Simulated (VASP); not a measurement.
A run of VASP 6.6.1 is set up as follows.

Contents of INCAR:

```
ALGO = Normal
DIPOL = 0.5 0.5 0.618
EDIFF = 1E-6
ENCUT = 520
GGA = PS
GGA_COMPAT = F
IDIPOL = 3
ISIF = 2
ISMEAR = 0
LASPH = T
LCHARG = T
LDIPOL = T
LELF = T
LREAL = F
LVACPOTAV = T
LVHAR = T
LWAVE = F
NBANDS = 28
NELM = 120
NELMDL = -8
PREC = Accurate
SIGMA = 0.04
```

File KPOINTS:

```
k-points
0
Gamma
  12 12 1
```

File POSCAR:

```
Zr2CO2
1.0
    3.2662585614      0.0000000000      0.0000000000
   -1.6331292807      2.8286628895      0.0000000000
    0.0000000000      0.0000000000     26.0000000000
O Zr C
2 2 1
Direct
    0.3333333333      0.6666666667      0.5291831762
    0.6666666667      0.3333333333      0.7078482577
    0.6666666667      0.3333333333      0.5644645978
    0.3333333333      0.6666666667      0.6723253699
    0.0000000000      0.0000000000      0.6183958122
```

Potentials or basis: VASP PAW PBE potentials, release 64 (O, Zr_sv, C).

Run with:

```bash
$ cat potpaw_PBE.64/O/POTCAR potpaw_PBE.64/Zr_sv/POTCAR potpaw_PBE.64/C/POTCAR > POTCAR
$ mpirun -np 1 vasp_std > vasp.out
```

**Question.** What does it give for the largest force?

**Answer.** 0.276 eV/Å.

**Question.** What does it give for the band gap on the k mesh?

**Answer.** 0.85 eV (least direct gap 1.82 eV).

Forces on the atoms (eV/Å):
```
O    0.000  0.000 -0.035
O    0.000  0.000 -0.051
Zr   0.000  0.000  0.276
Zr   0.000  0.000 -0.196
C    0.000  0.000  0.007
```

Caveat: the PAW data sets were made with another functional, which shifts forces and pressure a little.

Timing: the PBEsol single point behind this (5 atoms in its input) took 4.8 min of wall time on one MPI rank of Intel Xeon (Emerald Rapids). The host was shared with other jobs, which can slow a run.
